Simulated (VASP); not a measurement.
# NdAl2S (P4/mmm) in VASP: notebook

NdAl2S is run at these levels: PBE; tasks: single point, relaxation of cell and atoms.

Program: VASP 6.6.1. These are calculated values, not measurements. Logs are shortened: lines on timing, memory, paths and dates and some standing lists are left out, and cuts for length are marked.

## 1. The cell of the first run

The structure is tetragonal, space group P4/mmm (No. 123). Conventional cell: a = 3.937 Å, b = 3.937 Å, c = 5.891 Å, α = 90.00°, β = 90.00°, γ = 90.00°. Within 3.7 Å of Nd (site symmetry 4/mmm) lie 4 S at 2.78 Å and 8 Al at 3.54 Å. Within 3.7 Å of Al (site symmetry mmm) lie 4 Al at 2.78 Å and 4 Nd at 3.54 Å and 4 S at 3.54 Å. Within 3.7 Å of S (site symmetry 4/mmm) lie 4 Nd at 2.78 Å and 8 Al at 3.54 Å.

## 2. Single point, PBE

The input, INCAR:

```
SYSTEM = NdAl2S
ALGO = Normal ; EDIFF = 1E-6
ENCUT = 500 ; GGA = PE
GGA_COMPAT = .FALSE. ; ISIF = 2
ISMEAR = -4 ; LASPH = .TRUE.
LCHARG = .FALSE. ; LMAXMIX = 6
LREAL = .FALSE. ; LWAVE = .FALSE.
NBANDS = 20 ; NELM = 200
PREC = Accurate ; SIGMA = 0.1
```

The input, KPOINTS:

```
k-points
0
G
  12 12 10
  0 0 0
```

The input, POSCAR:

```
NdAl2S
1.0
    3.9366875540      0.0000000000      0.0000000000
    0.0000000000      3.9366875540      0.0000000000
    0.0000000000      0.0000000000      5.8910609160
Nd Al S
1 2 1
Direct
    0.0000000000      0.0000000000      0.0000000000
    0.5000000000      0.0000000000      0.5000000000
    0.0000000000      0.5000000000      0.5000000000
    0.5000000000      0.5000000000      0.0000000000
```

Potentials or basis: VASP PAW PBE potentials, release 64 (Nd_3, Al, S), 4f in core.

Started as:

```bash
$ cat potpaw_PBE.64/Nd_3/POTCAR potpaw_PBE.64/Al/POTCAR potpaw_PBE.64/S/POTCAR > POTCAR
$ mpirun -np 1 vasp_std > vasp.out
```

OUTCAR:

```text
SYSTEM = NdAl2S
   EDIFF = 1E-6
   ENCUT = 500
   GGA = PE
   ISIF = 2
   ISMEAR = -4
   LASPH = .TRUE.
   LREAL = .FALSE.
   NELM = 200
   PREC = Accurate

 ion  position               nearest neighbor table
   1  0.000  0.000  0.000-   4 2.78   4 2.78   4 2.78   4 2.78   3 3.54   3 3.54   3 3.54   3 3.54
                             2 3.54   2 3.54   2 3.54   2 3.54
   2  0.500  0.000  0.500-   3 2.78   3 2.78   3 2.78   3 2.78   1 3.54   1 3.54   1 3.54   1 3.54

   3  0.000  0.500  0.500-   2 2.78   2 2.78   2 2.78   2 2.78   1 3.54   1 3.54   1 3.54   1 3.54

   4  0.500  0.500  0.000-   1 2.78   1 2.78   1 2.78   1 2.78

  LATTYP: Found a simple tetragonal cell.
 ALAT       =     3.9366875540
 C/A-ratio  =     1.4964512259

  Lattice vectors:

 A1 = (   3.9366875540,   0.0000000000,   0.0000000000)
 A2 = (   0.0000000000,   3.9366875540,   0.0000000000)
 A3 = (   0.0000000000,   0.0000000000,   5.8910609160)

Analysis of symmetry for initial positions (statically):
=====================================================================
 Subroutine PRICEL returns:
 Original cell was already a primitive cell.

 Routine SETGRP: Setting up the symmetry group for a
 simple tetragonal supercell.

 Subroutine GETGRP returns: Found 16 space group operations
 (whereof 16 operations were pure point group operations)
 out of a pool of 16 trial point group operations.

The static configuration has the point symmetry D_4h.

Analysis of symmetry for dynamics (positions and initial velocities):
=====================================================================
 Subroutine PRICEL returns:
 Original cell was already a primitive cell.

 Routine SETGRP: Setting up the symmetry group for a
 simple tetragonal supercell.

 Subroutine GETGRP returns: Found 16 space group operations
 (whereof 16 operations were pure point group operations)
 out of a pool of 16 trial point group operations.

The dynamic configuration has the point symmetry D_4h.

 Subroutine INISYM returns: Found 16 space group operations
 (whereof 16 operations are pure point group operations),
 and found     1 'primitive' translations

----------------------------------------------------------------------------------------

                                     Primitive cell

  volume of cell :      91.2968

  direct lattice vectors                    reciprocal lattice vectors
     3.936687554  0.000000000  0.000000000     0.254020667  0.000000000  0.000000000
     0.000000000  3.936687554  0.000000000     0.000000000  0.254020667  0.000000000
     0.000000000  0.000000000  5.891060916     0.000000000  0.000000000  0.169748712

  length of vectors
     3.936687554  3.936687554  5.891060916     0.254020667  0.254020667  0.169748712

  position of ions in fractional coordinates (direct lattice)
     0.000000000  0.000000000  0.000000000
     0.500000000  0.000000000  0.500000000
     0.000000000  0.500000000  0.500000000
     0.500000000  0.500000000  0.000000000

  ion indices of the primitive-cell ions
   primitive index   ion index
                 1           1
                 2           2
                 3           3
                 4           4

----------------------------------------------------------------------------------------

 KPOINTS: k-points

Automatic generation of k-mesh.
 Grid dimensions read from file:
 generate k-points for:   12   12   10

 Generating k-lattice:

  Cartesian coordinates                     Fractional coordinates (reciprocal lattice)
     0.021168389  0.000000000  0.000000000     0.083333333  0.000000000  0.000000000
     0.000000000  0.021168389  0.000000000     0.000000000  0.083333333  0.000000000
     0.000000000  0.000000000  0.016974871     0.000000000  0.000000000  0.100000000

  Length of vectors
     0.021168389  0.021168389  0.016974871

  Shift w.r.t. Gamma in fractional coordinates (k-lattice)
     0.000000000  0.000000000  0.000000000

 TETIRR: Found   2160 inequivalent tetrahedra from     8640

 Subroutine IBZKPT returns following result:
 ===========================================

 Found    168 irreducible k-points:

 Following reciprocal coordinates:
            Coordinates               Weight
  0.000000  0.000000  0.000000      1.000000
  0.083333  0.000000  0.000000      4.000000
  0.166667  0.000000  0.000000      4.000000
  0.250000  0.000000  0.000000      4.000000
  0.333333  0.000000  0.000000      4.000000
  0.416667  0.000000  0.000000      4.000000
[... 16 lines left out ...]
  0.333333  0.333333  0.000000      4.000000
  0.416667  0.333333  0.000000      8.000000
 [... further k-points ...]
   k-points           NKPTS =    168   k-points in BZ     NKDIM =    168   number of bands    NBANDS=     20
   number of dos      NEDOS =    301   number of ions     NIONS =      4
   total plane-waves  NPLWV =  43200
   dimension x,y,z NGX =    30 NGY =   30 NGZ =   48
   dimension x,y,z NGXF=    60 NGYF=   60 NGZF=   96
   ions per type =               1   2   1
   NGX,Y,Z   is equivalent  to a cutoff of  12.67, 12.67, 13.55 a.u.
   NGXF,Y,Z  is equivalent  to a cutoff of  25.34, 25.34, 27.09 a.u.
 SYSTEM =  NdAl2S
   PREC   = accura    normal or accurate (medium, high low for compatibility)
   ISTART =      0    job   : 0-new  1-cont  2-samecut
   ICHARG =      2    charge: 1-file 2-atom 10-const
   ISPIN  =      1    spin polarized calculation?
   LNONCOLLINEAR =      F non collinear calculations
   LSORBIT =      F    spin-orbit coupling
   LASPH  =      T    aspherical Exc in radial PAW
   ENCUT  =  500.0 eV  36.75 Ry    6.06 a.u.   7.18  7.18 10.74*2*pi/ulx,y,z
   NELM   =    200;   NELMIN=  2; NELMDL= -5     # of ELM steps
   EDIFF  = 0.1E-05   stopping-criterion for ELM
   LREAL  =      F    real-space projection
   EDIFFG = 0.1E-04   stopping-criterion for IOM
   NSW    =      0    number of steps for IOM
   IBRION =     -1    ionic relax: 0-MD 1-quasi-New 2-CG
   NFREE  =      0    steps in history (QN), initial steepest desc. (CG)
   ISIF   =      2    stress and relaxation
   ISYM   =      2    0-nonsym 1-usesym 2-fastsym
   POTIM  = 0.5000    time-step for ionic-motion
   TEBEG  =    0.0;   TEEND  =   0.0 temperature during run
   PSTRESS=    0.0 pullay stress
   NELECT =      23.0000    total number of electrons
   NUPDOWN=      -1.0000    fix difference up-down
   EMIN   =  10.00;   EMAX   =-10.00  energy-range for DOS
   EFERMI =   0.00;   METHOD = LEGACY
   ISMEAR =    -4;   SIGMA  =   0.10  broadening in eV -4-tet -1-fermi 0-gaus
   EFERMI_NEDOS =   21; number of points for ismear=-14 and -15
   IALGO  =     38    algorithm
   IMIX   =      4    mixing-type and parameters
     AMIX     =   0.40;   BMIX     =  1.00
     AMIX_MAG =   1.60;   BMIX_MAG =  1.00
  volume/ion in A,a.u.               =      22.82       154.03
  Fermi-wavevector in a.u.,A,eV,Ry     =   1.033949  1.953880 14.545306  1.069050
  Thomas-Fermi vector in A             =   2.168220
   LORBIT       =      0    0 simple, 1 ext, 2 COOP (PROOUT), +10 PAW based schemes
   GGA     = PE    functional components
   LHFCALC =     F    Hartree Fock is set to
   AEXX    =    0.0000 exact exchange contribution
   IVDW    =     0    specifies the selected vdW correction
   LEPSILON=     F    determine dielectric tensor
   LRPA    =     F    only Hartree local field effects (RPA)
 non-spin polarized calculation
 Fermi weights with tetrahedron method witout Bloechl corrections
  energy-cutoff  :      500.00
  volume of cell :       91.30
 maximum number of plane-waves:      2336
 NGX is ok and might be reduce to    30
   NGX = 15   NGY = 15   NGZ = 21

 number of electron      23.0000003 magnetization

 Free energy of the ion-electron system (eV)
  ---------------------------------------------------
  ext. energy  EPLUGINS =         0.00000000
  ---------------------------------------------------
  free energy    TOTEN  =       -18.53918204 eV

  energy without entropy =      -18.53918204  energy(sigma->0) =      -18.53918204

 E-fermi :   5.2117     XC(G=0):  -9.7581

 val. band max:        5.3344062837   @ k =   0.0000   0.0000   0.2000
 cond. band min:       5.0447852027   @ k =   0.3333   0.3333   0.5000
 fundamental gap:     -0.2896210810
 Fermi energy:         5.2116889196

 k-point     1 :       0.0000    0.0000    0.0000
  band No.  band energies     occupation
      1     -32.7424      2.00000
      2     -13.9223      2.00000
      3     -13.8462      2.00000
      4     -13.8462      2.00000
      5      -8.1029      2.00000
      6      -2.4090      2.00000
[... 12 lines left out ...]
     19       8.5392      0.00000
     20       9.8327      0.00000

 k-point     2 :       0.0833    0.0000    0.0000
  band No.  band energies     occupation
      1     -32.7409      2.00000
      2     -13.9194      2.00000
      3     -13.8891      2.00000
      4     -13.8417      2.00000
      5      -8.0301      2.00000
      6      -2.3488      2.00000
[... 12 lines left out ...]
     19       8.8155      0.00000
     20      10.0499      0.00000

 k-point     3 :       0.1667    0.0000    0.0000
  band No.  band energies     occupation
      1     -32.7369      2.00000
      2     -14.0023      2.00000
      3     -13.9113      2.00000
      4     -13.8295      2.00000
      5      -7.8312      2.00000
      6      -2.1704      2.00000
[... 12 lines left out ...]
     19       9.5302      0.00000
     20      10.6722      0.00000

 k-point     4 :       0.2500    0.0000    0.0000
  band No.  band energies     occupation
      1     -32.7314      2.00000
      2     -14.1484      2.00000
      3     -13.9002      2.00000
      4     -13.8127      2.00000
      5      -7.5576      2.00000
      6      -1.8832      2.00000
[... 429 lines left out ...]
 k-point    23 :       0.3333    0.3333    0.0000
  band No.  band energies     occupation
      1     -32.7106      2.00000
      2     -14.1725      2.00000
      3     -14.0952      2.00000
      4     -13.8595      2.00000
      5      -7.5633      2.00000
      6      -0.6310      2.00000
[... 12 lines left out ...]
     19      11.8303      0.00000
     20      11.8628      0.00000

 k-point    24 :       0.4167    0.3333    0.0000
  band No.  band energies     occupation
      1     -32.7068      2.00000
      2     -14.2155      2.00000
      3     -14.0908      2.00000
      4     -13.8523      2.00000
      5      -7.6445      2.00000
      6      -0.1460      2.00000
[... 12 lines left out ...]
     19      11.4816      0.00000
     20      12.1890      0.00000

 [... further k-points ...]
[... 5 lines left out ...]
  --------------------------------------------------------------------------------------
  -------------------------------------------------------------------------------------
  Total        0.0710605      0.0710605      0.0909428      0.0000000      0.0000000      0.0000000
  in kB        1.2470491      1.2470491      1.5959654      0.0000000      0.0000000      0.0000000
  external PRESSURE =       1.3633545 kB  Pullay stress =       0.0000000 kB

 VOLUME and BASIS-vectors are now :
 -----------------------------------------------------------------------------
  energy-cutoff  :      500.00
  volume of cell :       91.30
      direct lattice vectors                 reciprocal lattice vectors
     3.936687554  0.000000000  0.000000000     0.254020667  0.000000000  0.000000000
     0.000000000  3.936687554  0.000000000     0.000000000  0.254020667  0.000000000
     0.000000000  0.000000000  5.891060916     0.000000000  0.000000000  0.169748712

 POSITION                                       TOTAL-FORCE (eV/Angst)
 -----------------------------------------------------------------------------------
      0.00000      0.00000      0.00000         0.000000      0.000000      0.000000
      1.96834      0.00000      2.94553         0.000000      0.000000      0.000000
      0.00000      1.96834      2.94553         0.000000      0.000000      0.000000
      1.96834      1.96834      0.00000         0.000000      0.000000      0.000000
 -----------------------------------------------------------------------------------
    total drift:                                0.000000      0.000000      0.000000

  FREE ENERGIE OF THE ION-ELECTRON SYSTEM (eV)
  ---------------------------------------------------
  free  energy   TOTEN  =       -18.5391820416 eV

  energy  without entropy=      -18.5391820416  energy(sigma->0) =      -18.53918204
```

Wall time 96 s (1 thread of Intel Xeon 6975P-C (Granite Rapids), shared host); peak memory 0.42 GiB.

What came out:

```yaml
Free_energy: -18.5392 eV
Pressure: 0.1 GPa
Band_gap_on_the_k_mesh: zero (an odd number of electrons rules out a gap without spin polarisation)
```

Levels at points of the mesh, in eV from the Fermi level:
| k point | band 8 | band 9 | band 10 | band 11 | band 12 | band 13 | band 14 | band 15 |
| --- | --- | --- | --- | --- | --- | --- | --- | --- |
| (0.00, 0.00, 0.00) | -2.43 | -2.43 | -1.37 | 0.82 | 0.82 | 1.33 | 1.92 | 1.92 |
| (0.50, 0.00, 0.00) | -4.49 | -4.26 | -4.22 | 0.19 | 1.94 | 2.62 | 2.68 | 3.08 |
| (0.50, 0.50, 0.00) | -3.35 | -3.00 | -2.36 | -2.05 | -2.05 | -1.06 | -1.06 | 3.93 |
| (0.00, 0.00, 0.50) | -2.36 | -2.36 | -2.20 | -1.14 | -0.13 | -0.13 | 1.61 | 2.09 |
| (0.50, 0.00, 0.50) | -5.30 | -4.20 | -1.79 | -0.45 | 0.68 | 1.40 | 2.47 | 2.65 |
| (0.50, 0.50, 0.50) | -3.92 | -3.18 | -3.18 | -2.71 | -0.41 | 0.95 | 2.21 | 2.21 |

Caveat: spin-orbit coupling is left out, which moves the levels of the heavy elements; the 4f electrons are frozen in the core, so they carry no moment and show no levels; the run has no spin polarisation; tetrahedron occupations give inexact forces and stress in metals. Spin polarisation is off, so any magnetic state and its effect on volume and gap are missing.

## 3. Relaxation of cell and atoms, PBE

The input, INCAR:

```
SYSTEM = NdAl2S
ALGO = Normal ; EDIFF = 1E-7
EDIFFG = -0.01 ; ENCUT = 500
GGA = PE ; GGA_COMPAT = .FALSE.
IBRION = 2 ; ISIF = 3
ISMEAR = 0 ; LASPH = .TRUE.
LCHARG = .FALSE. ; LMAXMIX = 6
LREAL = .FALSE. ; LWAVE = .FALSE.
NELM = 200 ; NELMIN = 4
NSW = 100 ; PREC = Accurate
SIGMA = 0.1
```

The input, KPOINTS:

```
k-points
0
G
  12 12 8
  0 0 0
```

POSCAR is that of step 2.

Potentials or basis: VASP PAW PBE potentials, release 64 (Nd_3, Al, S), 4f in core.

Started as:

```bash
$ cat potpaw_PBE.64/Nd_3/POTCAR potpaw_PBE.64/Al/POTCAR potpaw_PBE.64/S/POTCAR > POTCAR
$ mpirun -np 1 vasp_std > vasp.out
```

Run time: 3.5 min. Hardware: 1 thread of Intel Xeon 6975P-C (Granite Rapids), shared host; peak memory 0.36 GiB.

Results (log left out):

| Item | Value |
| --- | --- |
| Free energy | -18.6055 eV |
| Relaxed volume | 23.04 Å³/atom |
| Relaxed cell | a = 3.930 Å, b = 3.930 Å, c = 5.967 Å, α = 90.00°, β = 90.00°, γ = 90.00° |
| Space group after relaxing (to 0.1 Å) | P4/mmm (No. 123) |
| Energy gained by relaxing | 0.5 meV/atom |
| Ionic steps | 4 |
| Pressure after relaxing | 0.0 GPa |
| Band gap on the k mesh | zero (an odd number of electrons rules out a gap without spin polarisation) |

Step by step:
```csv
step,energy change (eV),largest force (eV/Å),pressure (GPa),volume (Å³)
1,0.0000,0.0000,0.06,91.30
2,-0.0010,0.0000,0.15,91.41
3,-0.0017,0.0000,0.29,91.61
4,-0.0022,0.0000,0.00,92.15
```

Final structure:
```cif
data_structure
_symmetry_space_group_name_H-M 'P 1'
_symmetry_Int_Tables_number 1
_cell_length_a 3.9299
_cell_length_b 3.9299
_cell_length_c 5.9666
_cell_angle_alpha 90.000
_cell_angle_beta 90.000
_cell_angle_gamma 90.000
_cell_volume 92.15
loop_
_atom_site_label
_atom_site_type_symbol
_atom_site_fract_x
_atom_site_fract_y
_atom_site_fract_z
_atom_site_occupancy
Nd1 Nd 0.00000 0.00000 0.00000 1
Al1 Al 0.50000 0.00000 0.50000 1
Al2 Al 0.00000 0.50000 0.50000 1
S1 S 0.50000 0.50000 0.00000 1
```

Levels at points of the mesh, in eV from the Fermi level:
| k point | band 9 | band 10 | band 11 | band 12 | band 13 | band 14 |
| --- | --- | --- | --- | --- | --- | --- |
| (0.00, 0.00, 0.00) | -2.36 | -1.30 | 0.83 | 0.83 | 1.23 | 2.00 |
| (0.50, 0.00, 0.00) | -4.19 | -4.18 | 0.19 | 1.98 | 2.66 | 2.76 |
| (0.50, 0.50, 0.00) | -2.92 | -2.37 | -2.06 | -2.06 | -0.99 | -0.99 |
| (0.00, 0.00, 0.50) | -2.30 | -2.22 | -1.09 | -0.05 | -0.05 | 1.68 |
| (0.50, 0.00, 0.50) | -4.16 | -1.86 | -0.46 | 0.67 | 1.51 | 2.56 |
| (0.50, 0.50, 0.50) | -3.10 | -3.10 | -2.71 | -0.49 | 0.97 | 2.12 |

Caveat: spin-orbit coupling is left out, which moves the levels of the heavy elements; the 4f electrons are frozen in the core, so they carry no moment and show no levels; the run has no spin polarisation.
